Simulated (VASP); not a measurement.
# Ti (P6_3/mmc) in VASP: single point with PBE+D3(BJ)

Aim: the single point of Ti with PBE+D3(BJ).

Everything below comes from runs of VASP 6.6.1. Logs are shortened: lines on timing, memory, paths and dates and some standing lists are left out, and cuts for length are marked.

## Step 1: The cell of the first run

It takes space group P6_3/mmc (No. 194, hexagonal). Conventional cell: a = 2.886 Å, b = 2.886 Å, c = 4.574 Å, α = 90.00°, β = 90.00°, γ = 120.00°. Ti (site symmetry -6m2) has 12 Ti at 2.83 to 2.89 Å within 3.7 Å.

## Step 2: Single point, PBE+D3(BJ)

INCAR reads:

```
ALGO     = Normal         # electronic algorithm
EDIFF    = 1E-6           # SCF threshold, eV
ENCUT    = 500            # plane-wave cutoff, eV
GGA      = PE             # functional
GGA_COMPAT= F            
ISIF     = 2              # what is computed and relaxed
ISMEAR   = 0              # smearing method
IVDW     = 12             # dispersion correction
LASPH    = T              # aspherical terms in the spheres
LCHARG   = F              # write CHGCAR
LREAL    = F              # projectors in reciprocal space
LWAVE    = F              # write WAVECAR
NBANDS   = 19             # bands
NELM     = 120            # most SCF steps
PREC     = Accurate       # precision mode
SIGMA    = 0.1            # smearing width, eV
```

KPOINTS reads:

```
k-points
0
Gamma
  18 18 10
```

POSCAR reads:

```
Ti
1.0
    2.8863074603      0.0000000000      0.0000000000
   -1.4431537302      2.4996155838      0.0000000000
    0.0000000000      0.0000000000      4.5742046654
Ti
2
Direct
    0.3333333333      0.6666666667      0.2500000000
    0.6666666667      0.3333333333      0.7500000000
```

Potentials or basis: VASP PAW PBE potentials, release 64 (Ti_sv).

Command:

```console
$ cat potpaw_PBE.64/Ti_sv/POTCAR > POTCAR
$ mpirun -np 1 vasp_std > vasp.out
```

OUTCAR:

```text
EDIFF = 1E-6
   ENCUT = 500
   GGA = PE
   ISIF = 2
   ISMEAR = 0
   IVDW = 12
   LASPH = T
   LREAL = F
   NELM = 120
   PREC = Accurate
 IVDW          = 12

 ion  position               nearest neighbor table
   1  0.333  0.667  0.250-   2 2.83   2 2.83   2 2.83   2 2.83   2 2.83   2 2.83
   2  0.667  0.333  0.750-   1 2.83   1 2.83   1 2.83   1 2.83   1 2.83   1 2.83

  LATTYP: Found a hexagonal cell.
 ALAT       =     2.8863074603
 C/A-ratio  =     1.5847946653

  Lattice vectors:

 A1 = (   2.8863074603,   0.0000000000,   0.0000000000)
 A2 = (  -1.4431537302,   2.4996155838,   0.0000000000)
 A3 = (   0.0000000000,   0.0000000000,   4.5742046654)

Analysis of symmetry for initial positions (statically):
=====================================================================
 Subroutine PRICEL returns:
 Original cell was already a primitive cell.

 Routine SETGRP: Setting up the symmetry group for a
 hexagonal supercell.

 Subroutine GETGRP returns: Found 24 space group operations
 (whereof 12 operations were pure point group operations)
 out of a pool of 24 trial point group operations.

The static configuration has the point symmetry D_3d.
 The point group associated with its full space group is D_6h.

Analysis of symmetry for dynamics (positions and initial velocities):
=====================================================================
 Subroutine PRICEL returns:
 Original cell was already a primitive cell.

 Routine SETGRP: Setting up the symmetry group for a
 hexagonal supercell.

 Subroutine GETGRP returns: Found 24 space group operations
 (whereof 12 operations were pure point group operations)
 out of a pool of 24 trial point group operations.

The dynamic configuration has the point symmetry D_3d.
 The point group associated with its full space group is D_6h.

 Subroutine INISYM returns: Found 24 space group operations
 (whereof 12 operations are pure point group operations),
 and found     1 'primitive' translations

----------------------------------------------------------------------------------------

                                     Primitive cell

  volume of cell :      33.0013

  direct lattice vectors                    reciprocal lattice vectors
     2.886307460  0.000000000  0.000000000     0.346463436  0.200030758  0.000000000
    -1.443153730  2.499615584  0.000000000     0.000000000  0.400061516  0.000000000
     0.000000000  0.000000000  4.574204665     0.000000000  0.000000000  0.218617240

  length of vectors
     2.886307460  2.886307460  4.574204665     0.400061516  0.400061516  0.218617240

  position of ions in fractional coordinates (direct lattice)
     0.333333333  0.666666667  0.250000000
     0.666666667  0.333333333  0.750000000

  ion indices of the primitive-cell ions
   primitive index   ion index
                 1           1
                 2           2

----------------------------------------------------------------------------------------

 KPOINTS: k-points

Automatic generation of k-mesh.
 Grid dimensions read from file:
 generate k-points for:   18   18   10

 Generating k-lattice:

  Cartesian coordinates                     Fractional coordinates (reciprocal lattice)
     0.019247969  0.011112820  0.000000000     0.055555556  0.000000000  0.000000000
     0.000000000  0.022225640  0.000000000     0.000000000  0.055555556  0.000000000
     0.000000000  0.000000000  0.021861724     0.000000000  0.000000000  0.100000000

  Length of vectors
     0.022225640  0.022225640  0.021861724

  Shift w.r.t. Gamma in fractional coordinates (k-lattice)
     0.000000000  0.000000000  0.000000000

 Subroutine IBZKPT returns following result:
 ===========================================

 Found    222 irreducible k-points:

 Following reciprocal coordinates:
            Coordinates               Weight
  0.000000  0.000000  0.000000      1.000000
  0.055556 -0.000000  0.000000      6.000000
  0.111111 -0.000000  0.000000      6.000000
  0.166667 -0.000000  0.000000      6.000000
  0.222222 -0.000000  0.000000      6.000000
  0.277778 -0.000000  0.000000      6.000000
[... 16 lines left out ...]
  0.333333  0.111111  0.000000     12.000000
  0.388889  0.111111  0.000000     12.000000
 [... further k-points ...]
   k-points           NKPTS =    222   k-points in BZ     NKDIM =    222   number of bands    NBANDS=     19
   number of dos      NEDOS =    301   number of ions     NIONS =      2
   total plane-waves  NPLWV =  20736
   dimension x,y,z NGX =    24 NGY =   24 NGZ =   36
   dimension x,y,z NGXF=    48 NGYF=   48 NGZF=   72
   ions per type =               2
   NGX,Y,Z   is equivalent  to a cutoff of  13.82, 13.82, 13.08 a.u.
   NGXF,Y,Z  is equivalent  to a cutoff of  27.65, 27.65, 26.17 a.u.
 SYSTEM =  unknown system
   PREC   = accura    normal or accurate (medium, high low for compatibility)
   ISTART =      0    job   : 0-new  1-cont  2-samecut
   ICHARG =      2    charge: 1-file 2-atom 10-const
   ISPIN  =      1    spin polarized calculation?
   LNONCOLLINEAR =      F non collinear calculations
   LSORBIT =      F    spin-orbit coupling
   LASPH  =      T    aspherical Exc in radial PAW
   ENCUT  =  500.0 eV  36.75 Ry    6.06 a.u.   5.26  5.26  8.34*2*pi/ulx,y,z
   NELM   =    120;   NELMIN=  2; NELMDL= -5     # of ELM steps
   EDIFF  = 0.1E-05   stopping-criterion for ELM
   LREAL  =      F    real-space projection
   EDIFFG = 0.1E-04   stopping-criterion for IOM
   NSW    =      0    number of steps for IOM
   IBRION =     -1    ionic relax: 0-MD 1-quasi-New 2-CG
   NFREE  =      0    steps in history (QN), initial steepest desc. (CG)
   ISIF   =      2    stress and relaxation
   ISYM   =      2    0-nonsym 1-usesym 2-fastsym
   POTIM  = 0.5000    time-step for ionic-motion
   TEBEG  =    0.0;   TEEND  =   0.0 temperature during run
   PSTRESS=    0.0 pullay stress
   NELECT =      24.0000    total number of electrons
   NUPDOWN=      -1.0000    fix difference up-down
   EMIN   =  10.00;   EMAX   =-10.00  energy-range for DOS
   EFERMI =   0.00;   METHOD = LEGACY
   ISMEAR =     0;   SIGMA  =   0.10  broadening in eV -4-tet -1-fermi 0-gaus
   EFERMI_NEDOS =   21; number of points for ismear=-14 and -15
   IALGO  =     38    algorithm
   IMIX   =      4    mixing-type and parameters
     AMIX     =   0.40;   BMIX     =  1.00
     AMIX_MAG =   1.60;   BMIX_MAG =  1.00
  volume/ion in A,a.u.               =      16.50       111.35
  Fermi-wavevector in a.u.,A,eV,Ry     =   1.472204  2.782063 29.489074  2.167386
  Thomas-Fermi vector in A             =   2.587247
   LORBIT       =      0    0 simple, 1 ext, 2 COOP (PROOUT), +10 PAW based schemes
   GGA     = PE    functional components
   LHFCALC =     F    Hartree Fock is set to
   AEXX    =    0.0000 exact exchange contribution
   IVDW    =    12    specifies the selected vdW correction
   LEPSILON=     F    determine dielectric tensor
   LRPA    =     F    only Hartree local field effects (RPA)
 non-spin polarized calculation
 Gauss-broadening in eV      SIGMA  =   0.10
  energy-cutoff  :      500.00
  volume of cell :       33.00
 maximum number of plane-waves:       849
 NGX is ok and might be reduce to    24

 number of electron      24.0000001 magnetization

 Free energy of the ion-electron system (eV)
  ---------------------------------------------------
  ext. energy  EPLUGINS =         0.00000000
  ---------------------------------------------------
  free energy    TOTEN  =       -15.64534696 eV

  energy without entropy =      -15.63641338  energy(sigma->0) =      -15.64088017

 E-fermi :   8.8992     XC(G=0): -11.7413

 val. band max:        8.8846809177   @ k =   0.3333   0.1667   0.4000
 cond. band min:       8.9020742505   @ k =   0.0556  -0.0000   0.5000
 fundamental gap:      0.0173933328
 Fermi energy:         8.8991660102

 k-point     1 :       0.0000    0.0000    0.0000
  band No.  band energies     occupation
      1     -47.8884      2.00000
      2     -47.7207      2.00000
      3     -24.5370      2.00000
      4     -23.7853      2.00000
      5     -23.7853      2.00000
      6     -23.7035      2.00000
[... 11 lines left out ...]
     18      10.6077      0.00000
     19      12.2418      0.00000

 k-point     2 :       0.0556   -0.0000    0.0000
  band No.  band energies     occupation
      1     -47.8846      2.00000
      2     -47.7192      2.00000
      3     -24.5290      2.00000
      4     -23.8019      2.00000
      5     -23.7909      2.00000
      6     -23.7069      2.00000
[... 11 lines left out ...]
     18      10.5543      0.00000
     19      12.2711      0.00000

 k-point     3 :       0.1111   -0.0000    0.0000
  band No.  band energies     occupation
      1     -47.8737      2.00000
      2     -47.7150      2.00000
      3     -24.5054      2.00000
      4     -23.8500      2.00000
      5     -23.8066      2.00000
      6     -23.7353      2.00000
[... 11 lines left out ...]
     18      10.4579      0.00000
     19      12.3446      0.00000

 k-point     4 :       0.1667   -0.0000    0.0000
  band No.  band energies     occupation
      1     -47.8566      2.00000
      2     -47.7088      2.00000
      3     -24.4678      2.00000
      4     -23.9240      2.00000
      5     -23.8301      2.00000
      6     -23.8097      2.00000
[... 407 lines left out ...]
     18      12.3566      0.00000
     19      12.5652      0.00000

 k-point    23 :       0.3333    0.1111    0.0000
  band No.  band energies     occupation
      1     -47.7594      2.00000
      2     -47.6881      2.00000
      3     -24.2657      2.00000
      4     -24.2238      2.00000
      5     -24.1417      2.00000
      6     -23.9595      2.00000
[... 11 lines left out ...]
     18      12.5875      0.00000
     19      12.8771      0.00000

 k-point    24 :       0.3889    0.1111    0.0000
  band No.  band energies     occupation
      1     -47.7440      2.00000
      2     -47.6890      2.00000
      3     -24.3114      2.00000
      4     -24.1768      2.00000
      5     -24.1719      2.00000
      6     -23.9813      2.00000
[... 11 lines left out ...]
     18      12.5998      0.00000
     19      13.4002      0.00000

 [... further k-points ...]

------------------------ aborting loop because EDIFF is reached ----------------------------------------

 Edisp (eV)   -1.26936

 E8    (eV) :    -0.6028

  FORCE on cell =-STRESS in cart. coord.  units (eV):
  Direction    XX          YY          ZZ          XY          YZ          ZX
  --------------------------------------------------------------------------------------
  -------------------------------------------------------------------------------------
  Total      -0.06615    -0.06615    -0.07290     0.00000     0.00000    -0.00000
  in kB      -3.21168    -3.21168    -3.53931     0.00000     0.00000    -0.00000
  external pressure =       -3.32 kB  Pullay stress =        0.00 kB

 VOLUME and BASIS-vectors are now :
 -----------------------------------------------------------------------------
  energy-cutoff  :      500.00
  volume of cell :       33.00
      direct lattice vectors                 reciprocal lattice vectors
     2.886307460  0.000000000  0.000000000     0.346463436  0.200030758  0.000000000
    -1.443153730  2.499615584  0.000000000     0.000000000  0.400061516  0.000000000
     0.000000000  0.000000000  4.574204665     0.000000000  0.000000000  0.218617240

 POSITION                                       TOTAL-FORCE (eV/Angst)
 -----------------------------------------------------------------------------------
     -0.00000      1.66641      1.14355         0.000000      0.000000      0.000000
      1.44315      0.83321      3.43065        -0.000000     -0.000000      0.000000
 -----------------------------------------------------------------------------------
    total drift:                               -0.000000      0.000000     -0.000000

  FREE ENERGIE OF THE ION-ELECTRON SYSTEM (eV)
  ---------------------------------------------------
  free  energy   TOTEN  =       -16.9147045442 eV

  energy  without entropy=      -16.9057709667  energy(sigma->0) =      -16.91023776
```

Wall time 2 min (1 thread of Intel Xeon 8481C, shared host); peak memory 0.24 GiB.

What came out:

| Property | Result |
| --- | --- |
| Free energy | -16.9147 eV |
| Pressure | -0.3 GPa |
| Band gap on the k mesh | zero (bands 12 and 13 overlap by 1.13 eV) |
| Dispersion energy per atom | -0.635 eV |
